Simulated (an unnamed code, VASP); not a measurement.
**Two plane-wave programs on P**

```
P
1.0
     4.59646    0.00000    0.00000
    -2.29823    3.98065    0.00000
     0.00000    0.00000    2.42898
P
3
Direct
  0.00000 0.00000 0.00000
  0.33333 0.66667 0.50000
  0.66667 0.33333 0.50000
```

Alike in both runs: functional PBE; k mesh 6 × 6 × 6; occupations gaussian, width 0.1 eV; no spin polarisation.

The unnamed code relaxed the structure, and its values are those at the end. VASP's run is a single point on that final structure, the one shown.

|  | VASP | unnamed code |
| --- | --- | --- |
| version | VASP 6.6.1 | unnamed code |
| potentials or method | VASP PAW PBE potentials, release 64 (P) | scalar-relativistic, plane waves, PAW |
| plane-wave cutoff (eV) | 520 | 420 |
| valence electrons in the cell | 15 | 15 |

VASP gave:

| Property | Result |
| --- | --- |
| gap on the k mesh at the Fermi level (eV) | none |
| pressure (GPa) | -0.2 |

Question: Which values does the unnamed code return?

Answer: gap on the k mesh at the Fermi level (eV): none; pressure (GPa): 0.0.

A gap of «none» marks a metal or a gap that the smearing closes.

The k mesh is coarse, so the values compare programs but aren't converged.
